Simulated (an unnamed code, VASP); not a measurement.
Ge: VASP beside the unnamed code

File POSCAR:

```
Ge
1.0
    4.0223792255      0.0000000000      0.0000000000
   -2.0111896128      3.4834825929      0.0000000000
    0.0000000000      0.0000000000     28.0000000000
Ge
2
Direct
    0.3333333333      0.6666666667      0.5122141668
    0.6666666667      0.3333333333      0.4877858332
```

Contents of INCAR.step1:

```
  PREC = Accurate
  ENCUT = 520
  EDIFF = 1E-5
  ISMEAR = 0
  SIGMA = 0.1
  LREAL = F
  LASPH = T
  NELM = 60
  ALGO = Normal
  ISIF = 2
  LWAVE = T
  LCHARG = F
  LDIPOL = T
  IDIPOL = 3
  DIPOL = 0.5 0.5 0.500
  NBANDS = 21
  GGA = PE
```

The input INCAR.step2:

```
  PREC = Accurate
  ENCUT = 520
  EDIFF = 1E-6
  ISMEAR = 0
  SIGMA = 0.1
  LREAL = F
  LASPH = T
  NELM = 60
  ALGO = Normal
  ISIF = 2
  LWAVE = F
  LCHARG = F
  LDIPOL = T
  IDIPOL = 3
  DIPOL = 0.5 0.5 0.500
  GGA = PE
  LHFCALC = T
  HFSCREEN = 0.2079
  PRECFOCK = Normal
  IVDW = 12
  VDW_S6 = 1.0
  VDW_S8 = 2.31
  VDW_A1 = 0.383
  VDW_A2 = 5.685
  NBANDS = 21
  ISTART = 1
```

KPOINTS

```
Automatic mesh
0
Gamma
  6 6 1
```

Input for the unnamed code:

```yaml
crystal:
  lattice:
    - [4.0223792255, 0.0, 0.0]
    - [-2.0111896128, 3.4834825929, 0.0]
    - [0.0, 0.0, 28.0]
  atoms:
    - { symbol: Ge, position: [0.3333333333, 0.6666666667, 0.5122141668] }
    - { symbol: Ge, position: [0.6666666667, 0.3333333333, 0.4877858332] }
  periodic: [true, true, false]
basis:
  ecutwfc: 420
kpoints:
  mp_grid: { grid: [6, 6, 1] }
  band_path:
    path:
      - [0, 0, 0]
      - [0.5, 0, 0]
      - [0.3333333333333, 0.3333333333333, 0]
      - [0, 0, 0]
    npoints: 3
hamiltonian:
  xc: hse06
  dispersion: d3bj
scf:
  occupations: { method: gaussian, width: 0.1 }
output:
  forces: true
  stress: true
  eigenvalues: true
  populations: true
  write_density: true
  write_potential: true
  elf: true
  volumetric_format: npy
```

Alike in both runs: task single point; functional HSE06; dispersion D3(BJ); k mesh 6 × 6 × 1; occupations gaussian, width 0.1 eV; no spin polarisation.

|  | VASP | unnamed code |
| --- | --- | --- |
| version | VASP 6.6.1 | unnamed code |
| potentials or method | VASP PAW PBE potentials, release 64 (Ge_d) | scalar-relativistic, plane waves, PAW |
| plane-wave cutoff (eV) | 520 | 420 |
| valence electrons in the cell | 28 | 28 |

```csv
,VASP,unnamed code,unnamed code less VASP
gap on the k mesh at the Fermi level (eV),none,none,-
rms of the force components (eV/Å),0.102,0.100,-0.0015
```

Atom by atom the forces differ by 0.002 eV/Å (rms over components). A gap of «none» marks a metal or a gap that the smearing closes. The unnamed code's warnings: filled band counts differ across k points, stress exchange threshold loose, stress scf threshold loose.

Time and hardware:

|  | VASP | unnamed code |
| --- | --- | --- |
| wall time | not given | 29 min |
| run on | 1 core | 1 thread |
| processor | virtual AMD Turin | Intel Xeon at 2.5 GHz (Skylake/Cascade Lake) |
| launch command | `mpirun -np 1 vasp_std > vasp.out` | `dft run input.yaml --threads 1 --pin off --max-ram 2560MiB --backend cpu --events-out ev --progress --plain --runs-dir out` |

Each run was timed once on a shared host, so it is rough. A time includes anything else that the run computed. The unnamed code was a development build. These times show the scale of the cost.
